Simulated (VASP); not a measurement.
# MgSe (F-43m) in VASP: notebook

Runs on MgSe. Level: PBE. Tasks: single point.

Everything below comes from runs of VASP 6.6.1. Logs are shortened: lines on timing, memory, paths and dates and some standing lists are left out, and cuts for length are marked.

## (1) The cell of the first run

It takes space group F-43m (No. 216, cubic). Conventional cell: a = 5.928 Å, b = 5.928 Å, c = 5.928 Å, α = 90.00°, β = 90.00°, γ = 90.00°. Within 3.4 Å of Mg (site symmetry -43m) lie 4 Se at 2.57 Å. Within 3.4 Å of Se (site symmetry -43m) lie 4 Mg at 2.57 Å.

## (2) Single point, PBE

File INCAR:

```
SYSTEM = MgSe
  PREC = Accurate
  ENCUT = 600
  EDIFF = 1E-6
  ISMEAR = 0
  SIGMA = 0.06802846561497
  LREAL = .False.
  LASPH = .True.
  NELM = 120
  ALGO = Normal
  ISIF = 2
  LWAVE = .False.
  LCHARG = .False.
  GGA = PE
  NBANDS = 11
  GGA_COMPAT = .False.
```

File KPOINTS:

```
regular mesh
0
Gamma
  2 2 2
  0 0 0
```

File POSCAR:

```
MgSe
1.0
    0.0000000000      2.9639712114      2.9639712114
    2.9639712114      0.0000000000      2.9639712114
    2.9639712114      2.9639712114      0.0000000000
Mg Se
1 1
Direct
    0.0000000000      0.0000000000      0.0000000000
    0.2500000000      0.2500000000      0.2500000000
```

Potentials or basis: VASP PAW PBE potentials, release 64 (Mg, Se).

Command:

```bash
$ cat potpaw_PBE.64/Mg/POTCAR potpaw_PBE.64/Se/POTCAR > POTCAR
$ mpirun -np 1 vasp_std > vasp.out
```

OUTCAR:

```text
SYSTEM = MgSe
   PREC = Accurate
   ENCUT = 600
   EDIFF = 1E-6
   ISMEAR = 0
   LREAL = .False.
   LASPH = .True.
   NELM = 120
   ISIF = 2
   GGA = PE

 ion  position               nearest neighbor table
   1  0.000  0.000  0.000-   2 2.57   2 2.57   2 2.57   2 2.57
   2  0.250  0.250  0.250-   1 2.57   1 2.57   1 2.57   1 2.57

  LATTYP: Found a face centered cubic cell.
 ALAT       =     5.9279424228

  Lattice vectors:

 A1 = (   0.0000000000,   2.9639712114,   2.9639712114)
 A2 = (   2.9639712114,   0.0000000000,   2.9639712114)
 A3 = (   2.9639712114,   2.9639712114,   0.0000000000)

Analysis of symmetry for initial positions (statically):
=====================================================================
 Subroutine PRICEL returns:
 Original cell was already a primitive cell.

 Routine SETGRP: Setting up the symmetry group for a
 face centered cubic supercell.

 Subroutine GETGRP returns: Found 24 space group operations
 (whereof 24 operations were pure point group operations)
 out of a pool of 48 trial point group operations.

The static configuration has the point symmetry T_d .

Analysis of symmetry for dynamics (positions and initial velocities):
=====================================================================
 Subroutine PRICEL returns:
 Original cell was already a primitive cell.

 Routine SETGRP: Setting up the symmetry group for a
 face centered cubic supercell.

 Subroutine GETGRP returns: Found 24 space group operations
 (whereof 24 operations were pure point group operations)
 out of a pool of 48 trial point group operations.

The dynamic configuration has the point symmetry T_d .

 Subroutine INISYM returns: Found 24 space group operations
 (whereof 24 operations are pure point group operations),
 and found     1 'primitive' translations

----------------------------------------------------------------------------------------

                                     Primitive cell

  volume of cell :      52.0777

  direct lattice vectors                    reciprocal lattice vectors
     0.000000000  2.963971211  2.963971211    -0.168692597  0.168692597  0.168692597
     2.963971211  0.000000000  2.963971211     0.168692597 -0.168692597  0.168692597
     2.963971211  2.963971211  0.000000000     0.168692597  0.168692597 -0.168692597

  length of vectors
     4.191688286  4.191688286  4.191688286     0.292184148  0.292184148  0.292184148

[... 65 lines left out ...]
   ISYM   =      2    0-nonsym 1-usesym 2-fastsym
   POTIM  = 0.5000    time-step for ionic-motion
   TEBEG  =    0.0;   TEEND  =   0.0 temperature during run
   PSTRESS=    0.0 pullay stress
   NELECT =       8.0000    total number of electrons
   NUPDOWN=      -1.0000    fix difference up-down
   EMIN   =  10.00;   EMAX   =-10.00  energy-range for DOS
   EFERMI =   0.00;   METHOD = LEGACY
   ISMEAR =     0;   SIGMA  =   0.07  broadening in eV -4-tet -1-fermi 0-gaus
   EFERMI_NEDOS =   21; number of points for ismear=-14 and -15
   IALGO  =     38    algorithm
   IMIX   =      4    mixing-type and parameters
     AMIX     =   0.40;   BMIX     =  1.00
     AMIX_MAG =   1.60;   BMIX_MAG =  1.00
  volume/ion in A,a.u.               =      26.04       175.72
  Fermi-wavevector in a.u.,A,eV,Ry     =   0.876774  1.656862 10.459235  0.768732
  Thomas-Fermi vector in A             =   1.996630
   LORBIT       =      0    0 simple, 1 ext, 2 COOP (PROOUT), +10 PAW based schemes
   GGA     = PE    functional components
   LHFCALC =     F    Hartree Fock is set to
   AEXX    =    0.0000 exact exchange contribution
   IVDW    =     0    specifies the selected vdW correction
   LEPSILON=     F    determine dielectric tensor
   LRPA    =     F    only Hartree local field effects (RPA)
 non-spin polarized calculation
 Gauss-broadening in eV      SIGMA  =   0.07
  energy-cutoff  :      600.00
  volume of cell :       52.08
 maximum number of plane-waves:      1807
 NGX is ok and might be reduce to    36
   NGX = 17   NGY = 17   NGZ = 17

 number of electron       8.0000000 magnetization

 Free energy of the ion-electron system (eV)
  ---------------------------------------------------
  ext. energy  EPLUGINS =         0.00000000
  ---------------------------------------------------
  free energy    TOTEN  =        -6.65838074 eV

  energy without entropy =       -6.65838074  energy(sigma->0) =       -6.65838074

 E-fermi :   1.3332     XC(G=0):  -8.0732

 val. band max:        1.0150477016   @ k =   0.0000   0.0000   0.0000
 cond. band min:       3.6096690735   @ k =   0.0000   0.0000   0.0000
 fundamental gap:      2.5946213719
 Fermi energy:         1.3332185250

 k-point     1 :       0.0000    0.0000    0.0000
  band No.  band energies     occupation
      1     -10.5656      2.00000
      2       1.0150      2.00000
      3       1.0150      2.00000
      4       1.0150      2.00000
      5       3.6097      0.00000
      6       7.9673      0.00000
      7       7.9673      0.00000
      8       7.9673      0.00000
      9      11.1517      0.00000
     10      11.1517      0.00000
     11      12.5966      0.00000
[... 15 lines left out ...]
 k-point     3 :       0.5000    0.5000    0.0000
  band No.  band energies     occupation
      1      -9.7739      2.00000
      2      -2.0371      2.00000
      3      -0.1444      2.00000
      4      -0.1444      2.00000
      5       4.2940      0.00000
      6       5.7501      0.00000
      7      11.8158      0.00000
      8      12.2403      0.00000
      9      12.2403      0.00000
     10      14.5076      0.00000
     11      14.5077      0.00000

------------------------ aborting loop because EDIFF is reached ----------------------------------------

  FORCE on cell =-STRESS in cart. coord.  units (eV):
  Direction    XX          YY          ZZ          XY          YZ          ZX
  --------------------------------------------------------------------------------------
  -------------------------------------------------------------------------------------
  Total        1.5658357      1.5658357      1.5658357     -0.0000000     -0.0000000      0.0000000
  in kB       48.1731262     48.1731262     48.1731262     -0.0000000     -0.0000000      0.0000000
  external PRESSURE =      48.1731262 kB  Pullay stress =       0.0000000 kB

 VOLUME and BASIS-vectors are now :
 -----------------------------------------------------------------------------
  energy-cutoff  :      600.00
  volume of cell :       52.08
      direct lattice vectors                 reciprocal lattice vectors
     0.000000000  2.963971211  2.963971211    -0.168692597  0.168692597  0.168692597
     2.963971211  0.000000000  2.963971211     0.168692597 -0.168692597  0.168692597
     2.963971211  2.963971211  0.000000000     0.168692597  0.168692597 -0.168692597

 POSITION                                       TOTAL-FORCE (eV/Angst)
 -----------------------------------------------------------------------------------
      0.00000      0.00000      0.00000         0.000000      0.000000      0.000000
      1.48199      1.48199      1.48199        -0.000000     -0.000000     -0.000000
 -----------------------------------------------------------------------------------
    total drift:                                0.000000      0.000000      0.000000

  FREE ENERGIE OF THE ION-ELECTRON SYSTEM (eV)
  ---------------------------------------------------
  free  energy   TOTEN  =        -6.6583807392 eV

  energy  without entropy=       -6.6583807392  energy(sigma->0) =       -6.65838074
```

OSZICAR:

```text
N       E                     dE             d eps       ncg     rms          rms(c)
DAV:   1     0.235048775630E+02    0.23505E+02   -0.29664E+03    66   0.598E+02
DAV:   2    -0.578237802004E+01   -0.29287E+02   -0.27918E+02    72   0.931E+01
DAV:   3    -0.720127331074E+01   -0.14189E+01   -0.14181E+01    92   0.235E+01
DAV:   4    -0.720906458878E+01   -0.77913E-02   -0.77908E-02    86   0.196E+00
DAV:   5    -0.720910664201E+01   -0.42053E-04   -0.42052E-04    83   0.125E-01    0.339E+00
DAV:   6    -0.670744725370E+01    0.50166E+00   -0.95584E-01    66   0.357E+00    0.212E+00
DAV:   7    -0.664425051036E+01    0.63197E-01   -0.43110E-01    81   0.256E+00    0.120E+00
DAV:   8    -0.665789353490E+01   -0.13643E-01   -0.23024E-02    69   0.864E-01    0.320E-01
DAV:   9    -0.665787404909E+01    0.19486E-04   -0.35524E-04    78   0.102E-01    0.206E-01
DAV:  10    -0.665838705746E+01   -0.51301E-03   -0.10391E-03    66   0.154E-01    0.886E-02
DAV:  11    -0.665837593540E+01    0.11122E-04   -0.61256E-05    81   0.309E-02    0.267E-02
DAV:  12    -0.665838073249E+01   -0.47971E-05   -0.11748E-05    75   0.158E-02    0.641E-03
DAV:  13    -0.665838073917E+01   -0.66885E-08   -0.16372E-07    81   0.227E-03
   1 F= -.66583807E+01 E0= -.66583807E+01  d E =-.455138E-11
```

It used 10 s of CPU time on 1 thread of AMD EPYC 7R13 Processor (Zen 3), with other jobs on the host.

Results:

- Free energy: -6.6584 eV
- Pressure: 4.8 GPa
- Band gap on the k mesh: 2.59 eV, direct

Caveat: the k points lie up to 0.92 Å⁻¹ apart.

## (3) Single point, PBE

This run uses another cell than the first one, of 26.17 Å³/atom, 1.005 times its volume.

File INCAR:

```
PREC = Accurate ; ENCUT = 600
EDIFF = 1E-6 ; ISMEAR = 1
SIGMA = 0.12 ; LREAL = False
LASPH = True ; NELM = 120
ALGO = Normal ; ISIF = 2
LWAVE = False ; LCHARG = False
GGA = PE ; NBANDS = 11
NELECT = 6.0 ; ISYM = 0
GGA_COMPAT = False
```

File KPOINTS:

```
Automatic mesh
0
Gamma
  1 3 2
```

File POSCAR:

```
MgSe
1.0
    0.0000000000      2.9689276942      2.9689276942
    2.9689276942      0.0000000000      2.9689276942
    2.9689276942      2.9689276942      0.0000000000
Mg Se
1 1
Direct
    0.0000000000      0.0000000000      0.0000000000
    0.2500000000      0.2500000000      0.2500000000
```

Potentials or basis: VASP PAW PBE potentials, release 64 (Mg, Se).

Command:

```bash
$ cat potpaw_PBE.64/Mg/POTCAR potpaw_PBE.64/Se/POTCAR > POTCAR
$ mpirun -np 1 vasp_std > vasp.out
```

It used 11 s of CPU time on 1 thread of AMD EPYC 7R13 Processor (Zen 3) (shared host).

The run converged, but its numbers aren't listed here, since they failed a check.

Caveat: the k points lie up to 1.83 Å⁻¹ apart; the cell carries a net charge on a neutralising background, which shifts energy and pressure; the cell is charged against a uniform background, so pressure and absolute levels hang on convention.

## (4) Single point, PBE

This run uses another cell than the first one, of 33.24 Å³/atom, 1.276 times its volume.

File INCAR:

```
SYSTEM = MgSe
  ALGO = Normal
  EDIFF = 1E-6
  ENCUT = 600
  GGA = PE
  GGA_COMPAT = .FALSE.
  ISIF = 2
  ISMEAR = 0
  LASPH = .TRUE.
  LCHARG = .TRUE.
  LELF = .TRUE.
  LREAL = .FALSE.
  LVHAR = .TRUE.
  LWAVE = .FALSE.
  NBANDS = 11
  NELM = 120
  PREC = Accurate
  SIGMA = 0.1
```

File KPOINTS:

```
k-points
0
G
  2 2 2
  0 0 0
```

File POSCAR:

```
MgSe
1.0
    0.0000000000      3.2151472001      3.2151472001
    3.2151472001      0.0000000000      3.2151472001
    3.2151472001      3.2151472001      0.0000000000
Mg Se
1 1
Direct
    0.0000000000      0.0000000000      0.0000000000
    0.2500000000      0.2500000000      0.2500000000
```

Command:

```bash
$ cat potpaw_PBE.64/Mg/POTCAR potpaw_PBE.64/Se/POTCAR > POTCAR
$ mpirun -np 1 vasp_std > vasp.out
```

It used 11 s of CPU time on 1 thread of AMD EPYC 7R13 Processor (Zen 3) (shared host).

Results (log left out):

| Quantity | Value |
| --- | --- |
| Free energy | -6.5894 eV |
| Pressure | -4.4 GPa |
| Band gap on the k mesh | 1.59 eV, direct |

Levels at points of the mesh, in eV from the valence-band top:
| k point | band 1 | band 2 | band 3 | band 4 | band 5 | band 6 | band 7 | band 8 |
| --- | --- | --- | --- | --- | --- | --- | --- | --- |
| (0.00, 0.00, 0.00) | -10.94 | 0.00 | 0.00 | 0.00 | 1.59 | 6.32 | 6.32 | 6.32 |
| (0.50, 0.00, 0.00) | -10.61 | -2.57 | -0.29 | -0.29 | 3.29 | 6.36 | 6.36 | 7.16 |
| (0.50, 0.50, 0.00) | -10.51 | -2.42 | -0.86 | -0.86 | 3.43 | 4.28 | 8.84 | 9.47 |

Caveat: the k points lie up to 0.85 Å⁻¹ apart.
